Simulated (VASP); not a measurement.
A run of VASP 6.6.1:

Contents of INCAR:

```
SYSTEM = Si4N5
PREC     = Accurate       ! precision mode
ENCUT    = 520            ! plane-wave cutoff, eV
EDIFF    = 1E-6           ! SCF threshold, eV
ISMEAR   = -1             ! smearing method
SIGMA    = 0.01           ! smearing width, eV
LREAL    = .FALSE.        ! projectors in reciprocal space
LASPH    = .TRUE.         ! aspherical terms in the spheres
NELM     = 120            ! most SCF steps
ALGO     = Normal         ! electronic algorithm
ISIF     = 2              ! what is computed and relaxed
LWAVE    = .FALSE.        ! write WAVECAR
LCHARG   = .FALSE.        ! write CHGCAR
GGA      = PE             ! functional
NBANDS   = 80             ! bands
NELECT   = 120.0        
GGA_COMPAT= .FALSE.
```

The input KPOINTS:

```
regular mesh
0
G
  1 1 1
  0 0 0
```

Contents of POSCAR:

```
Si4N5
1.0
    7.6639217100      0.0000000000      0.0000000000
   -3.8319608600      6.6371509000      0.0000000000
    0.0000000000      0.0000000000      5.8525451500
Si N
12 15
Direct
    0.2296447432      0.8219312753      0.3751887783
    0.4022413577      0.2262553473      0.1266315812
    0.8261968133      0.5989978828      0.1260995133
    0.1645136664      0.4059576822      0.3751291626
    0.6026916437      0.7739894551      0.3751031179
    0.7674954857      0.1715516846      0.1257924616
    0.2251472041      0.8257984372      0.8751384720
    0.4020798004      0.2262633717      0.6235905384
    0.8261902100      0.5990418790      0.6241419358
    0.1717884553      0.4034695762      0.8751142807
    0.5982915315      0.7727280141      0.8751288116
    0.7674631885      0.1715715697      0.6243939801
    0.3373486503      0.6619157317      0.3751491219
    0.6649811729      0.3342735063      0.1337187615
    0.9689181366      0.6666961887      0.3750965531
    0.2983099968      0.9655681091      0.1286749050
    0.6702451198      0.7037446769      0.1246912782
    0.0308803892      0.3286791899      0.1262328873
    0.7000121244      0.0323145858      0.3750787028
    0.3315787144      0.6678954863      0.8752300768
    0.6648211041      0.3342858452      0.6167084990
    0.9647924571      0.6658365264      0.8751050622
    0.2981773156      0.9655692984      0.6215748532
    0.6703162738      0.7038627352      0.6255133556
    0.3276497907      0.2980551289      0.8751228540
    0.0308276770      0.3287917350      0.6239823274
    0.6984995616      0.0341689299      0.8750793604
```

Potentials or basis: VASP PAW PBE potentials, release 64 (Si, N).

Run with:

```console
$ cat potpaw_PBE.64/Si/POTCAR potpaw_PBE.64/N/POTCAR > POTCAR
$ mpirun -np 1 vasp_gam > vasp.out
```

Hardware: 1 thread of Intel Xeon 8481C (shared host).

Problem. Estimate the wall time of this run.

Solution. Run time: 110 s on 1 thread of Intel Xeon 8481C, with other jobs on the host, peak memory 0.39 GiB. Counts: scf iterations 30, k points 1.
